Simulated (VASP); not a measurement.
# Al (P6_3/mmc) in VASP: notebook

The runs below take Al through vibrations by perturbation theory, elastic constants, with PBEsol.

Everything below comes from runs of VASP 6.6.1. Logs are shortened: lines on timing, memory, paths and dates and some standing lists are left out, and cuts for length are marked.

## Step 1: The cell of the first run

It takes space group P6_3/mmc (No. 194, hexagonal). The conventional cell has a = 2.827 Å, b = 2.827 Å, c = 9.186 Å, α = 90.00°, β = 90.00°, γ = 120.00°. Al (site symmetry -6m2) has 12 Al at 2.82 to 2.83 Å within 3.7 Å. Al (site symmetry -3m) has 12 Al at 2.82 to 2.83 Å within 3.7 Å.

This isn't the form of Al at room conditions, which is fcc.

## Step 2: Vibrations by perturbation theory, PBEsol

Contents of INCAR:

```
SYSTEM = Al
PREC     = Accurate       ! precision mode
ENCUT    = 520            ! plane-wave cutoff, eV
EDIFF    = 1E-8           ! SCF threshold, eV
ISMEAR   = -1             ! smearing method
SIGMA    = 0.05           ! smearing width, eV
LREAL    = .False.        ! projectors in reciprocal space
LASPH    = .True.         ! aspherical terms in the spheres
NELM     = 60             ! most SCF steps
ALGO     = Normal         ! electronic algorithm
ISIF     = 2              ! what is computed and relaxed
LWAVE    = .False.        ! write WAVECAR
LCHARG   = .True.         ! write CHGCAR
GGA      = PS             ! functional
NBANDS   = 14             ! bands
IBRION   = 8              ! ionic algorithm
NSW      = 1              ! ionic steps
```

Contents of KPOINTS:

```
regular mesh
0
Gamma
  10 10 4
  0 0 0
```

Contents of POSCAR:

```
Al
1.0
    2.8270770242      0.0000000000      0.0000000000
   -1.4135385121      2.4483205214      0.0000000000
    0.0000000000      0.0000000000      9.1859930700
Al
4
Direct
    0.6666666667      0.3333333333      0.7500000000
    0.0000000000      0.0000000000      0.5000000000
    0.3333333333      0.6666666667      0.2500000000
    0.0000000000      0.0000000000      0.0000000000
```

Potentials or basis: VASP PAW PBE potentials, release 64 (Al).

Command:

```console
$ cat potpaw_PBE.64/Al/POTCAR > POTCAR
$ mpirun -np 1 vasp_std > vasp.out
```

OUTCAR:

```text
SYSTEM = Al
   PREC = Accurate
   ENCUT = 520
   EDIFF = 1E-8
   ISMEAR = -1
   LREAL = .False.
   LASPH = .True.
   NELM = 60
   ISIF = 2
   GGA = PS
   IBRION = 8
   NSW = 1

 ion  position               nearest neighbor table
   1  0.667  0.333  0.750-   2 2.82   4 2.82   2 2.82   4 2.82   2 2.82   4 2.82
   2  0.000  0.000  0.500-   1 2.82   3 2.82   3 2.82   1 2.82   1 2.82   3 2.82
   3  0.333  0.667  0.250-   2 2.82   4 2.82   2 2.82   4 2.82   2 2.82   4 2.82
   4  0.000  0.000  0.000-   1 2.82   3 2.82   3 2.82   1 2.82   1 2.82   3 2.82

  LATTYP: Found a hexagonal cell.
 ALAT       =     2.8270770242
 C/A-ratio  =     3.2492899880

  Lattice vectors:

 A1 = (   2.8270770242,   0.0000000000,   0.0000000000)
 A2 = (  -1.4135385121,   2.4483205214,   0.0000000000)
 A3 = (   0.0000000000,   0.0000000000,   9.1859930700)

Analysis of symmetry for initial positions (statically):
=====================================================================
 Subroutine PRICEL returns:
 Original cell was already a primitive cell.

 Routine SETGRP: Setting up the symmetry group for a
 hexagonal supercell.

 Subroutine GETGRP returns: Found 24 space group operations
 (whereof 12 operations were pure point group operations)
 out of a pool of 24 trial point group operations.

The static configuration has the point symmetry D_3d.
 The point group associated with its full space group is D_6h.

Analysis of symmetry for dynamics (positions and initial velocities):
=====================================================================
 Subroutine PRICEL returns:
 Original cell was already a primitive cell.

 Routine SETGRP: Setting up the symmetry group for a
 hexagonal supercell.

 Subroutine GETGRP returns: Found 24 space group operations
 (whereof 12 operations were pure point group operations)
 out of a pool of 24 trial point group operations.

The dynamic configuration has the point symmetry D_3d.
 The point group associated with its full space group is D_6h.

 Subroutine INISYM returns: Found 24 space group operations
 (whereof 12 operations are pure point group operations),
 and found     1 'primitive' translations

----------------------------------------------------------------------------------------

                                     Primitive cell

  volume of cell :      63.5817

  direct lattice vectors                    reciprocal lattice vectors
     2.827077024  0.000000000  0.000000000     0.353722234  0.204221627  0.000000000
    -1.413538512  2.448320521  0.000000000     0.000000000  0.408443254  0.000000000
     0.000000000  0.000000000  9.185993070     0.000000000  0.000000000  0.108861393

  length of vectors
     2.827077024  2.827077024  9.185993070     0.408443254  0.408443254  0.108861393

  position of ions in fractional coordinates (direct lattice)
     0.666666667  0.333333333  0.750000000
     0.000000000  0.000000000  0.500000000
     0.333333333  0.666666667  0.250000000
     0.000000000  0.000000000  0.000000000

  ion indices of the primitive-cell ions
   primitive index   ion index
                 1           1
                 2           2
                 3           3
                 4           4

----------------------------------------------------------------------------------------

 KPOINTS: regular mesh

Automatic generation of k-mesh.
 Grid dimensions read from file:
 generate k-points for:   10   10    4

 Generating k-lattice:

  Cartesian coordinates                     Fractional coordinates (reciprocal lattice)
     0.035372223  0.020422163  0.000000000     0.100000000 -0.000000000  0.000000000
[... 96 lines left out ...]

--------------------------------------- Ionic step        1  -------------------------------------------

 number of electron      12.0000000 magnetization

 Free energy of the ion-electron system (eV)
  ---------------------------------------------------
  ext. energy  EPLUGINS =         0.00000000
  ---------------------------------------------------
  free energy    TOTEN  =       -16.31935038 eV

  energy without entropy =      -16.30866552  energy(sigma->0) =      -16.31400795

 E-fermi :   8.3087     XC(G=0): -10.3942

 val. band max:        8.2647824662   @ k =   0.3000   0.2000   0.0000
 cond. band min:       8.4023229258   @ k =   0.2000   0.0000   0.5000
 fundamental gap:      0.1375404597
 Fermi energy:         8.3087399643

 k-point     1 :       0.0000    0.0000    0.0000
  band No.  band energies     occupation
      1      -3.0474      2.00000
      2      -1.3069      2.00000
      3      -1.3027      2.00000
      4       3.6281      2.00000
      5       3.9809      2.00000
      6      11.9467      0.00000
      7      11.9599      0.00000
      8      19.2013      0.00000
      9      19.2013      0.00000
     10      19.3601      0.00000
     11      19.3601      0.00000
     12      20.3243      0.00000
     13      20.3243      0.00000
     14      20.4933      0.00000
[... 377 lines left out ...]
      1       2.1409      2.00000
      2       2.9736      2.00000
      3       4.4660      2.00000
      4       4.5331      2.00000
      5       5.4811      2.00000
      6       6.7737      2.00000
      7       7.4546      2.00000
      8       9.4280      0.00000
      9      10.3421      0.00000
     10      11.5189      0.00000
     11      12.3139      0.00000
     12      12.9861      0.00000
     13      13.9543      0.00000
     14      14.8156      0.00000

 [... further k-points ...]

------------------------ aborting loop because EDIFF is reached ----------------------------------------

  FORCE on cell =-STRESS in cart. coord.  units (eV):
  Direction    XX          YY          ZZ          XY          YZ          ZX
  --------------------------------------------------------------------------------------
  -------------------------------------------------------------------------------------
  Total        0.3656672      0.3656672      1.5870335     -0.0000000     -0.0000000      0.0000000
  in kB        9.2143465      9.2143465     39.9912208     -0.0000000     -0.0000000      0.0000000
  external PRESSURE =      19.4733046 kB  Pullay stress =       0.0000000 kB

 VOLUME and BASIS-vectors are now :
 -----------------------------------------------------------------------------
  energy-cutoff  :      520.00
  volume of cell :       63.58
      direct lattice vectors                 reciprocal lattice vectors
     2.827077024  0.000000000  0.000000000     0.353722234  0.204221627  0.000000000
    -1.413538512  2.448320521  0.000000000     0.000000000  0.408443254  0.000000000
     0.000000000  0.000000000  9.185993070     0.000000000  0.000000000  0.108861393

 POSITION                                       TOTAL-FORCE (eV/Angst)
 -----------------------------------------------------------------------------------
      1.41354      0.81611      6.88949        -0.000000     -0.000000     -0.000000
      0.00000      0.00000      4.59300         0.000000      0.000000     -0.000000
     -0.00000      1.63221      2.29650         0.000000      0.000000      0.000000
      0.00000      0.00000      0.00000         0.000000      0.000000     -0.000000
 -----------------------------------------------------------------------------------
    total drift:                               -0.000000      0.000000      0.000000

  FREE ENERGIE OF THE ION-ELECTRON SYSTEM (eV)
  ---------------------------------------------------
  free  energy   TOTEN  =       -16.3193503790 eV

  energy  without entropy=      -16.3086655229  energy(sigma->0) =      -16.31400795

[... ionic steps 2 to 3 ...]

--------------------------------------- Ionic step        4  -------------------------------------------

------------------------ aborting loop because EDIFF is reached ----------------------------------------
[... 11 lines left out ...]
[... ionic steps 8 to 8 ...]

--------------------------------------- Ionic step        9  -------------------------------------------

 Free energy of the ion-electron system (eV)
  ---------------------------------------------------
  ---------------------------------------------------
  free energy    TOTEN  =        -0.01738615 eV

  energy without entropy =       -0.01738615

------------------------ aborting loop because EDIFF is reached ----------------------------------------

 INTERNAL STRAIN TENSOR  FOR ION    2  DIRECTION 3   (eV/Angst):
 -----------------------------------------------------------------------------
     0.00672  0.00000  0.00000
     0.00000  0.00672  0.00000
     0.00000  0.00000 -0.00793

 INTERNAL STRAIN TENSOR FOR ION    4 for displacements in x,y,z  (eV/Angst):
          X           Y           Z          XY          YZ          ZX
  --------------------------------------------------------------------------------
  x     0.00000     0.00000     0.00000     0.00000     0.00000     0.00000
  y     0.00000     0.00000     0.00000     0.00000     0.00000     0.00000
  z     0.00000     0.00000     0.00000     0.00000     0.00000     0.00000

 SECOND DERIVATIVES (NOT SYMMETRIZED)
 ------------------------------------
               1X          1Y          1Z          2X          2Y          2Z          3X          3Y          3Z          4X          4Y          4Z
  1X    -1.348566    0.000000    0.000000    0.615986    0.000000    0.000000    0.116594    0.000000    0.000000    0.615986    0.000000    0.000000
  1Y     0.000000   -1.348566    0.000000    0.000000    0.615986   -0.000000    0.000000    0.116594    0.000000    0.000000    0.615986    0.000000
  1Z     0.000000   -0.000000   -6.481100   -0.000000   -0.000000    3.193891    0.000000    0.000000    0.093317   -0.000000    0.000000    3.193891
  2X     0.615943    0.000000    0.000000   -1.044734    0.000000    0.000000    0.615943    0.000000    0.000000   -0.187151    0.000000    0.000000
  2Y     0.000000    0.615943    0.000000    0.000000   -1.044734    0.000000    0.000000    0.615943    0.000000    0.000000   -0.187151    0.000000
  2Z    -0.000000    0.000000    3.193799   -0.000000   -0.000000   -6.522758    0.000000    0.000000    3.193799    0.000000    0.000000    0.135159
  3X     0.116594    0.000000    0.000000    0.615986    0.000000    0.000000   -1.348566    0.000000    0.000000    0.615986    0.000000    0.000000
  3Y     0.000000    0.116594    0.000000    0.000000    0.615986   -0.000000    0.000000   -1.348566    0.000000    0.000000    0.615986    0.000000
  3Z     0.000000    0.000000    0.093317   -0.000000   -0.000000    3.193891    0.000000   -0.000000   -6.481100   -0.000000    0.000000    3.193891
  4X     0.615943    0.000000    0.000000   -0.187151    0.000000    0.000000    0.615943    0.000000    0.000000   -1.044734    0.000000    0.000000
  4Y     0.000000    0.615943    0.000000    0.000000   -0.187151    0.000000    0.000000    0.615943    0.000000    0.000000   -1.044734    0.000000
  4Z    -0.000000   -0.000000    3.193799    0.000000    0.000000    0.135159   -0.000000   -0.000000    3.193799    0.000000    0.000000   -6.522758

 Eigenvectors and eigenvalues of the dynamical matrix
 ----------------------------------------------------

   1 f  =   10.757433 THz    67.590943 2PiTHz  358.829330 cm-1    44.489147 meV
             X         Y         Z           dx          dy          dz
      1.413539  0.816107  6.889495     0.000000    0.000000   -0.500004
      0.000000  0.000000  4.592997    -0.000000   -0.000000    0.499996
     -0.000000  1.632214  2.296498     0.000000    0.000000   -0.500004
      0.000000  0.000000  0.000000    -0.000000   -0.000000    0.499996
[... 71 lines left out ...]
  12 f/i=    0.000082 THz     0.000515 2PiTHz    0.002732 cm-1     0.000339 meV
             X         Y         Z           dx          dy          dz
      1.413539  0.816107  6.889495     0.499960    0.005629    0.000003
      0.000000  0.000000  4.592997     0.499977    0.005629    0.000003
     -0.000000  1.632214  2.296498     0.499960    0.005629    0.000003
      0.000000  0.000000  0.000000     0.499977    0.005629    0.000003

--------------------------------------------------------------------------------------------------------

 ELASTIC MODULI CONTR FROM IONIC RELAXATION (kBar)
 Direction    XX          YY          ZZ          XY          YZ          ZX
 --------------------------------------------------------------------------------
 XX         -39.7663     39.7663      0.0000      0.0000     -0.0000      0.0000
 YY          39.7663    -39.7663     -0.0000     -0.0000      0.0000      0.0000
 ZZ           0.0000     -0.0000     -0.0000     -0.0000     -0.0000      0.0000
 XY           0.0000     -0.0000     -0.0000    -39.7663      0.0000      0.0000
 YZ          -0.0000      0.0000     -0.0000      0.0000     -0.0000      0.0000
 ZX           0.0000      0.0000      0.0000      0.0000      0.0000      0.0000
 --------------------------------------------------------------------------------
```

It took 2.6 min on 1 thread of Intel Xeon 6975P-C (Granite Rapids), shared host; peak memory 0.39 GiB.

What came out:

```yaml
Highest_phonon_frequency_at_Γ: 359 cm⁻¹
```

Phonon frequencies in cm⁻¹ (negative: imaginary):
```
              q point                              frequencies
(0.000, 0.000, 0.000)  0 0 0 93 93 122 122 158 158 257 259 359
```

Caveat: the cell stands under pressure or tension, which shifts response properties; the PAW data sets were made with another functional, which shifts forces and pressure a little.

## Step 3: Elastic constants, PBEsol

Contents of INCAR:

```
SYSTEM = Al
PREC     = Accurate       ! precision mode
ENCUT    = 600            ! plane-wave cutoff, eV
EDIFF    = 1E-8           ! SCF threshold, eV
ISMEAR   = -1             ! smearing method
SIGMA    = 0.05           ! smearing width, eV
LREAL    = .False.        ! projectors in reciprocal space
LASPH    = .True.         ! aspherical terms in the spheres
NELM     = 60             ! most SCF steps
ALGO     = Normal         ! electronic algorithm
ISIF     = 3              ! what is computed and relaxed
LWAVE    = .False.        ! write WAVECAR
LCHARG   = .True.         ! write CHGCAR
GGA      = PS             ! functional
NBANDS   = 14             ! bands
IBRION   = 6              ! ionic algorithm
NFREE    = 2            
POTIM    = 0.015          ! step
NSW      = 1              ! ionic steps
```

KPOINTS is that of step 2.

POSCAR is that of step 2.

Potentials or basis: VASP PAW PBE potentials, release 64 (Al).

Command:

```console
$ cat potpaw_PBE.64/Al/POTCAR > POTCAR
$ mpirun -np 1 vasp_std > vasp.out
```

Wall time 6.7 min (1 thread of Intel Xeon 6975P-C (Granite Rapids), shared host); peak memory 0.37 GiB.

Results (log left out):

| Quantity | Value |
| --- | --- |
| Voigt bulk modulus | 91 GPa |
| Highest phonon frequency at Γ | 358 cm⁻¹ |

Phonon frequencies in cm⁻¹ (negative: imaginary):
```tsv
q point	frequencies
(0.000, 0.000, 0.000)	0 0 0 93 93 122 122 158 158 257 258 358
```

Elastic tensor in Voigt notation (GPa, in the Cartesian axes of the cell as first typed):
```
174  36  65   0   0   0
 36 174  65   0   0   0
 65  65 139   0   0   0
  0   0   0  45   0   0
  0   0   0   0  45   0
  0   0   0   0   0  69
```

Clamped-ion elastic tensor (GPa):
```
178  32  65   0   0   0
 32 178  65   0   0   0
 65  65 139   0   0   0
  0   0   0  45   0   0
  0   0   0   0  45   0
  0   0   0   0   0  73
```

Note on the elastic constants: the pressures along x, y and z are 0.92, 0.92 and 4.0 GPa, from OUTCAR's first "in kB" line. That line isn't among those quoted here. With IBRION = 6, VASP's tables follow a convention in which the nine constants of the upper-left block (C11, C12, …, C33) lack the cell's pressure, while stability, moduli and sound speeds follow from the slopes of stress against strain, which include it. So each of those nine had the mean of the pressures along its two axes added, and the others, such as C44, are unchanged. For a stress that isn't hydrostatic this is approximate, and the constants may still be off by about 3.1 GPa. That makes C11 174 GPa in place of 173, and the Voigt bulk modulus 91 GPa in place of 89.

Caveat: the cell is under stress, which shifts elastic constants; the PAW data sets were made with another functional, which shifts forces and pressure a little.
